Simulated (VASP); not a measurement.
Wanted: the native input for a VASP 6.6.1 run.

```yaml
Task: single point
Functional: PBE
Dispersion: D3(BJ)
Potentials_or_basis: VASP PAW PBE potentials, release 64 (Br)
Cutoff: 520 eV
k_mesh: 22 × 22 × 22
Occupations: gaussian, width 0.15 eV
Spin: no spin polarisation
Dipole_correction: no
Further_INCAR_settings: ALGO = Normal; EDIFF = 1e-06; NBANDS = 10
```

The structure of Br lies in POSCAR:

```
Br
1.0
   -1.4927500000      1.4927500000      3.0415500000
    1.4927500000     -1.4927500000      3.0415500000
    1.4927500000      1.4927500000     -3.0415500000
Br
1
Direct
    0.0000000000      0.0000000000      0.0000000000
```

One way to write it, as run:

INCAR

```
SYSTEM = Br
  PREC = Accurate
  ENCUT = 520
  EDIFF = 1E-6
  ISMEAR = 0
  SIGMA = 0.15
  LREAL = .False.
  LASPH = .True.
  NELM = 80
  ALGO = Normal
  ISIF = 2
  LWAVE = .False.
  LCHARG = .False.
  GGA = PE
  IVDW = 12
  NBANDS = 10
```

KPOINTS

```
regular mesh
0
Gamma
  22 22 22
  0 0 0
```

Potentials or basis: VASP PAW PBE potentials, release 64 (Br).

The run is started by

```console
$ cat potpaw_PBE.64/Br/POTCAR > POTCAR
$ mpirun -np 1 vasp_std > vasp.out
```

Results of the run:

- Pressure: -2.3 GPa
- Band gap on the k mesh: zero (an odd number of electrons rules out a gap without spin polarisation)
- Dispersion energy per atom: -0.273 eV

Caveat: the stress differs along the axes, from -6 to 5 GPa; an odd number of electrons without spin polarisation forces a metal; a magnetic or distorted state may lie lower.

It took 3.3 min on 1 thread of Intel(R) Xeon(R) Platinum 8488C (Sapphire Rapids) (shared host), peak memory 0.33 GiB.
